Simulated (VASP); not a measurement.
# HfSi (Pmn2_1) in VASP: single point with PBEsol

Aim: the single point of HfSi with PBEsol.

Everything below comes from runs of VASP 6.6.1. Logs are shortened: lines on timing, memory, paths and dates and some standing lists are left out, and cuts for length are marked.

### Step 1. The cell of the first run

Symmetry: Pmn2_1, No. 31, orthorhombic system. The conventional cell has a = 3.760 Å, b = 13.894 Å, c = 5.202 Å, α = 90.00°, β = 90.00°, γ = 90.00°. Hf (site symmetry m) has 7 Si at 2.69 to 2.87 Å and 6 Hf at 3.32 to 3.37 Å within 3.5 Å. Within 3.5 Å of Hf (site symmetry m) lie 7 Si at 2.69 to 2.87 Å and 6 Hf at 3.32 to 3.37 Å. Within 3.5 Å of Hf (site symmetry m) lie 7 Si at 2.69 to 3.09 Å and 6 Hf at 3.32 to 3.45 Å. Hf (site symmetry m) has 7 Si at 2.69 to 2.87 Å and 6 Hf at 3.32 to 3.37 Å within 3.5 Å. Si (site symmetry m) has 2 Si at 2.45 Å and 7 Hf at 2.69 to 2.87 Å within 3.2 Å. Within 3.2 Å of Si (site symmetry m) lie 2 Si at 2.45 Å and 7 Hf at 2.69 to 3.09 Å. Within 3.2 Å of Si (site symmetry m) lie 2 Si at 2.45 Å and 7 Hf at 2.69 to 2.87 Å. Si (site symmetry m) has 2 Si at 2.45 Å and 7 Hf at 2.69 to 2.87 Å within 3.2 Å.

### Step 2. Single point, PBEsol (the distance across one plane changed)

Contents of INCAR:

```
PREC = Accurate ; ENCUT = 500
EDIFF = 1E-6 ; ISMEAR = 0
SIGMA = 0.15 ; LREAL = False
LASPH = True ; NELM = 120
ALGO = Normal ; ISIF = 2
LWAVE = False ; LCHARG = True
GGA = PS ; LELF = True
LVHAR = True ; NBANDS = 70
GGA_COMPAT = False
```

Contents of KPOINTS:

```
regular mesh
0
Gamma
  10 8 3
```

Contents of POSCAR:

```
HfSi
1.0
    0.0000000000     -3.7596398354      0.0000000000
    0.0000000000      0.0000000000     -5.2017439112
   13.8936238564      0.0000000000      0.0000000000
Hf Si
8 8
Direct
    0.7500000000      0.8735103152      0.6999694663
    0.7500000000      0.8735103152      0.2089663991
    0.2500000000      0.3735103152      0.7730397353
    0.2500000000      0.3735103152      0.2820366681
    0.7500000000      0.6264896848      0.9454709999
    0.7500000000      0.6264896848      0.4544679327
    0.2500000000      0.1264896848      0.0365351345
    0.2500000000      0.1264896848      0.5275382017
    0.7500000000      0.3597987497      0.6348966028
    0.7500000000      0.3597987497      0.1438935355
    0.2500000000      0.8597987497      0.8381125989
    0.2500000000      0.8597987497      0.3471095317
    0.7500000000      0.1402012503      0.8803981364
    0.7500000000      0.1402012503      0.3893950691
    0.2500000000      0.6402012503      0.1016079981
    0.2500000000      0.6402012503      0.5926110653
```

Potentials or basis: VASP PAW PBE potentials, release 64 (Hf_pv, Si).

Run with:

```bash
> cat potpaw_PBE.64/Hf_pv/POTCAR potpaw_PBE.64/Si/POTCAR > POTCAR
> mpirun -np 1 vasp_std > vasp.out
```

OUTCAR:

```text
PREC = Accurate
   ENCUT = 500
   EDIFF = 1E-6
   ISMEAR = 0
   LREAL = False
   LASPH = True
   NELM = 120
   ISIF = 2
   GGA = PS

 ion  position               nearest neighbor table
   1  0.750  0.874  0.700-   9 2.69  11 2.69  11 2.69  16 2.69  16 2.69   9 2.82  13 2.87   8 3.32
                             8 3.32   3 3.37   3 3.37   3 3.37   3 3.37   6 3.64   5 3.64
   2  0.750  0.874  0.209-  10 2.69  12 2.69  12 2.69  15 2.69  15 2.69  10 2.82  14 2.87   7 3.32
                             7 3.32   4 3.37   4 3.37   4 3.37   4 3.37   6 3.64
   3  0.250  0.374  0.773-  11 2.69   9 2.69   9 2.69  13 2.69  13 2.69  11 2.82  16 2.87   5 3.32
                             5 3.32   1 3.37   1 3.37   1 3.37   1 3.37   8 3.64
   4  0.250  0.374  0.282-  12 2.69  10 2.69  10 2.69  14 2.69  14 2.69  12 2.82  15 2.87   6 3.32
                             6 3.32   2 3.37   2 3.37   2 3.37   2 3.37   8 3.64   7 3.64
   5  0.750  0.626  0.945-  13 2.69  11 2.69  11 2.69  13 2.82  15 2.87  15 2.87  10 3.09   3 3.32
                             3 3.32   7 3.45   7 3.45   7 3.45   7 3.45   1 3.64
   6  0.750  0.626  0.454-  14 2.69  16 2.69  16 2.69  12 2.69  12 2.69  14 2.82   9 2.87   4 3.32
                             4 3.32   8 3.37   8 3.37   8 3.37   8 3.37   1 3.64   2 3.64
   7  0.250  0.126  0.037-  15 2.69  10 2.69  10 2.69  15 2.82  13 2.87  13 2.87  11 3.09   2 3.32
                             2 3.32   5 3.45   5 3.45   5 3.45   5 3.45   4 3.64
   8  0.250  0.126  0.528-  16 2.69  14 2.69  14 2.69   9 2.69   9 2.69  16 2.82  12 2.87   1 3.32
                             1 3.32   6 3.37   6 3.37   6 3.37   6 3.37   4 3.64   3 3.64
   9  0.750  0.360  0.635-  16 2.45  16 2.45   1 2.69   3 2.69   3 2.69   8 2.69   8 2.69   1 2.82
                             6 2.87
  10  0.750  0.360  0.144-  15 2.45  15 2.45   2 2.69   4 2.69   4 2.69   7 2.69   7 2.69   2 2.82
                             5 3.09
  11  0.250  0.860  0.838-  13 2.45  13 2.45   3 2.69   1 2.69   1 2.69   5 2.69   5 2.69   3 2.82
                             7 3.09
  12  0.250  0.860  0.347-  14 2.45  14 2.45   4 2.69   2 2.69   2 2.69   6 2.69   6 2.69   4 2.82
                             8 2.87
  13  0.750  0.140  0.880-  11 2.45  11 2.45   5 2.69   3 2.69   3 2.69   5 2.82   1 2.87   7 2.87
                             7 2.87
  14  0.750  0.140  0.389-  12 2.45  12 2.45   6 2.69   8 2.69   8 2.69   4 2.69   4 2.69   6 2.82
                             2 2.87
  15  0.250  0.640  0.102-  10 2.45  10 2.45   7 2.69   2 2.69   2 2.69   7 2.82   4 2.87   5 2.87
                             5 2.87
  16  0.250  0.640  0.593-   9 2.45   9 2.45   8 2.69   6 2.69   6 2.69   1 2.69   1 2.69   8 2.82
                             3 2.87

  LATTYP: Found a simple orthorhombic cell.
 ALAT       =     3.7596398354
 B/A-ratio  =     1.3835750601
 C/A-ratio  =     3.6954667108

  Lattice vectors:

 A1 = (   0.0000000000,  -3.7596398354,   0.0000000000)
 A2 = (   0.0000000000,   0.0000000000,  -5.2017439112)
 A3 = (  13.8936238564,   0.0000000000,   0.0000000000)

Analysis of symmetry for initial positions (statically):
=====================================================================
 Subroutine PRICEL returns:
 Original cell was already a primitive cell.

 Routine SETGRP: Setting up the symmetry group for a
 simple orthorhombic supercell.

 Subroutine GETGRP returns: Found  4 space group operations
 (whereof  1 operations were pure point group operations)
 out of a pool of  8 trial point group operations.

The static configuration has the point symmetry C_1 .
 The point group associated with its full space group is C_2v.

Analysis of symmetry for dynamics (positions and initial velocities):
=====================================================================
 Subroutine PRICEL returns:
 Original cell was already a primitive cell.

 Routine SETGRP: Setting up the symmetry group for a
 simple orthorhombic supercell.

 Subroutine GETGRP returns: Found  4 space group operations
 (whereof  1 operations were pure point group operations)
 out of a pool of  8 trial point group operations.

The dynamic configuration has the point symmetry C_1 .
 The point group associated with its full space group is C_2v.

 Subroutine INISYM returns: Found  4 space group operations
 (whereof  1 operations are pure point group operations),
 and found     1 'primitive' translations

----------------------------------------------------------------------------------------

                                     Primitive cell

  volume of cell :     271.7132

  direct lattice vectors                    reciprocal lattice vectors
     0.000000000 -3.759639835  0.000000000     0.000000000 -0.265982925  0.000000000
     0.000000000  0.000000000 -5.201743911     0.000000000  0.000000000 -0.192243220
    13.893623856  0.000000000  0.000000000     0.071975462  0.000000000  0.000000000

  length of vectors
[... 55 lines left out ...]
     0.026598292  0.024030403  0.023991821

  Shift w.r.t. Gamma in fractional coordinates (k-lattice)
     0.000000000  0.000000000  0.000000000

 Subroutine IBZKPT returns following result:
 ===========================================

 Found     60 irreducible k-points:

 Following reciprocal coordinates:
            Coordinates               Weight
  0.000000  0.000000  0.000000      1.000000
  0.100000  0.000000  0.000000      2.000000
  0.200000  0.000000  0.000000      2.000000
  0.300000  0.000000  0.000000      2.000000
  0.400000  0.000000  0.000000      2.000000
  0.500000  0.000000  0.000000      1.000000
[... 16 lines left out ...]
  0.400000  0.375000  0.000000      4.000000
  0.500000  0.375000  0.000000      2.000000
 [... further k-points ...]
   k-points           NKPTS =     60   k-points in BZ     NKDIM =     60   number of bands    NBANDS=     70
   number of dos      NEDOS =    301   number of ions     NIONS =     16
   total plane-waves  NPLWV = 120960
   dimension x,y,z NGX =    28 NGY =   40 NGZ =  108
   dimension x,y,z NGXF=    56 NGYF=   80 NGZF=  216
   ions per type =               8   8
   NGX,Y,Z   is equivalent  to a cutoff of  12.38, 12.78, 12.92 a.u.
   NGXF,Y,Z  is equivalent  to a cutoff of  24.76, 25.57, 25.85 a.u.
 SYSTEM =  unknown system
   PREC   = accura    normal or accurate (medium, high low for compatibility)
   ISTART =      0    job   : 0-new  1-cont  2-samecut
   ICHARG =      2    charge: 1-file 2-atom 10-const
   ISPIN  =      1    spin polarized calculation?
   LNONCOLLINEAR =      F non collinear calculations
   LSORBIT =      F    spin-orbit coupling
   LASPH  =      T    aspherical Exc in radial PAW
   ENCUT  =  500.0 eV  36.75 Ry    6.06 a.u.   6.85  9.48 25.33*2*pi/ulx,y,z
   NELM   =    120;   NELMIN=  2; NELMDL= -5     # of ELM steps
   EDIFF  = 0.1E-05   stopping-criterion for ELM
   LREAL  =      F    real-space projection
   EDIFFG = 0.1E-04   stopping-criterion for IOM
   NSW    =      0    number of steps for IOM
   IBRION =     -1    ionic relax: 0-MD 1-quasi-New 2-CG
   NFREE  =      0    steps in history (QN), initial steepest desc. (CG)
   ISIF   =      2    stress and relaxation
   ISYM   =      2    0-nonsym 1-usesym 2-fastsym
   POTIM  = 0.5000    time-step for ionic-motion
   TEBEG  =    0.0;   TEEND  =   0.0 temperature during run
   PSTRESS=    0.0 pullay stress
   NELECT =     112.0000    total number of electrons
   NUPDOWN=      -1.0000    fix difference up-down
   EMIN   =  10.00;   EMAX   =-10.00  energy-range for DOS
   EFERMI =   0.00;   METHOD = LEGACY
   ISMEAR =     0;   SIGMA  =   0.15  broadening in eV -4-tet -1-fermi 0-gaus
   EFERMI_NEDOS =   21; number of points for ismear=-14 and -15
   IALGO  =     38    algorithm
   IMIX   =      4    mixing-type and parameters
     AMIX     =   0.40;   BMIX     =  1.00
     AMIX_MAG =   1.60;   BMIX_MAG =  1.00
  volume/ion in A,a.u.               =      16.98       114.60
  Fermi-wavevector in a.u.,A,eV,Ry     =   1.218365  2.302375 20.196654  1.484412
  Thomas-Fermi vector in A             =   2.353653
   LORBIT       =      0    0 simple, 1 ext, 2 COOP (PROOUT), +10 PAW based schemes
   GGA     = PS    functional components
   LHFCALC =     F    Hartree Fock is set to
   AEXX    =    0.0000 exact exchange contribution
   IVDW    =     0    specifies the selected vdW correction
   LEPSILON=     F    determine dielectric tensor
   LRPA    =     F    only Hartree local field effects (RPA)
 non-spin polarized calculation
 Gauss-broadening in eV      SIGMA  =   0.15
  energy-cutoff  :      500.00
  volume of cell :      271.71
 maximum number of plane-waves:      6934
 NGX is ok and might be reduce to    28
   NGX = 13   NGY = 19   NGZ = 51

 number of electron     112.0000013 magnetization

 Free energy of the ion-electron system (eV)
  ---------------------------------------------------
  ext. energy  EPLUGINS =         0.00000000
  ---------------------------------------------------
  free energy    TOTEN  =      -144.05438975 eV

  energy without entropy =     -144.01067078  energy(sigma->0) =     -144.03253026

 E-fermi :   7.4215     XC(G=0): -11.6529

 val. band max:        7.4157830738   @ k =   0.1000   0.3750   0.0000
 cond. band min:       7.4269262604   @ k =   0.4000   0.3750   0.0000
 fundamental gap:      0.0111431866
 Fermi energy:         7.4215477157

 k-point     1 :       0.0000    0.0000    0.0000
  band No.  band energies     occupation
      1     -23.3596      2.00000
      2     -23.3016      2.00000
      3     -23.2817      2.00000
      4     -23.2232      2.00000
      5     -23.1965      2.00000
      6     -23.1926      2.00000
[... 1693 lines left out ...]
     67      10.4424      0.00000
     68      10.4425      0.00000

 [... further k-points ...]

 [bands above 68 left out]

------------------------ aborting loop because EDIFF is reached ----------------------------------------

  FORCE on cell =-STRESS in cart. coord.  units (eV):
  Direction    XX          YY          ZZ          XY          YZ          ZX
  --------------------------------------------------------------------------------------
  -------------------------------------------------------------------------------------
  Total       -7.1323339     -2.9137522     -0.8515660      0.0000000      0.0000000      0.0000000
  in kB      -42.0563424    -17.1811584     -5.0213231      0.0000000      0.0000000      0.0000000
  external PRESSURE =     -21.4196080 kB  Pullay stress =       0.0000000 kB

 VOLUME and BASIS-vectors are now :
 -----------------------------------------------------------------------------
  energy-cutoff  :      500.00
  volume of cell :      271.71
      direct lattice vectors                 reciprocal lattice vectors
     0.000000000 -3.759639835  0.000000000     0.000000000 -0.265982925  0.000000000
     0.000000000  0.000000000 -5.201743911     0.000000000  0.000000000 -0.192243220
    13.893623856  0.000000000  0.000000000     0.071975462  0.000000000  0.000000000

 POSITION                                       TOTAL-FORCE (eV/Angst)
 -----------------------------------------------------------------------------------
      9.72511     -2.81973     -4.54378         0.080936      0.000000     -0.040548
      2.90330     -2.81973     -4.54378        -0.096057     -0.000000     -0.205614
     10.74032     -0.93991     -1.94291         0.096057      0.000000     -0.205614
      3.91851     -0.93991     -1.94291        -0.080936      0.000000     -0.040548
     13.13602     -2.81973     -3.25884         1.259562     -0.000000      0.073665
      6.31421     -2.81973     -3.25884        -0.019923      0.000000      0.018866
[... 8 lines left out ...]
      1.41170     -0.93991     -3.33016        -0.947031     -0.000000      0.104477
      8.23352     -0.93991     -3.33016        -0.006753     -0.000000      0.024804
 -----------------------------------------------------------------------------------
    total drift:                                0.000010     -0.000000     -0.000224

  FREE ENERGIE OF THE ION-ELECTRON SYSTEM (eV)
  ---------------------------------------------------
  free  energy   TOTEN  =      -144.0543897517 eV

  energy  without entropy=     -144.0106707756  energy(sigma->0) =     -144.03253026
```

Run time: 48 min. Hardware: 1 thread of Intel Xeon 8259CL, shared host; peak memory 0.85 GiB.

What came out:

```
Free energy            : -144.0544 eV
Pressure               : -2.1 GPa
Largest force          : 1.262 eV/Å
Band gap on the k mesh : zero (bands 56 and 57 overlap by 0.28 eV)
```

Forces in eV/Å, atoms in the order of the input:
```
Hf   0.081  0.000 -0.041
Hf  -0.096  0.000 -0.206
Hf   0.096  0.000 -0.206
Hf  -0.081  0.000 -0.041
Hf   1.260  0.000  0.074
Hf  -0.020  0.000  0.019
Hf  -1.260  0.000  0.074
Hf   0.020  0.000  0.019
Si   0.003  0.000  0.005
Si  -0.346  0.000  0.020
Si   0.346  0.000  0.020
Si  -0.003  0.000  0.005
Si   0.947  0.000  0.104
Si   0.007  0.000  0.025
Si  -0.947  0.000  0.104
Si  -0.007  0.000  0.025
```

Stress tensor (GPa, compression positive):
```
-4.21  0.00  0.00
 0.00 -1.72  0.00
 0.00  0.00 -0.50
```

Levels at points of the mesh, in eV from the Fermi level:
```
           k point  band 52  band 53  band 54  band 55  band 56  band 57  band 58  band 59  band 60  band 61
(0.00, 0.00, 0.00)    -0.67    -0.56    -0.48    -0.21    -0.21    -0.05    -0.01     0.32     0.48     0.81
(0.50, 0.00, 0.00)    -2.05    -1.98    -1.98    -1.68    -1.68     1.99     1.99     2.33     2.33     2.73
(0.00, 0.50, 0.00)    -1.13    -0.73    -0.73    -0.18    -0.18     0.53     0.53     0.87     0.87     0.88
(0.50, 0.50, 0.00)    -1.61    -0.80    -0.80    -0.54    -0.54    -0.10    -0.10     0.75     0.75     1.79
```

Caveat: the cell differs from its parent crystal (the distance across one plane changed); the PAW data sets were made with another functional, which shifts forces and pressure a little; spin-orbit coupling is left out, which moves the levels of the heavy elements.
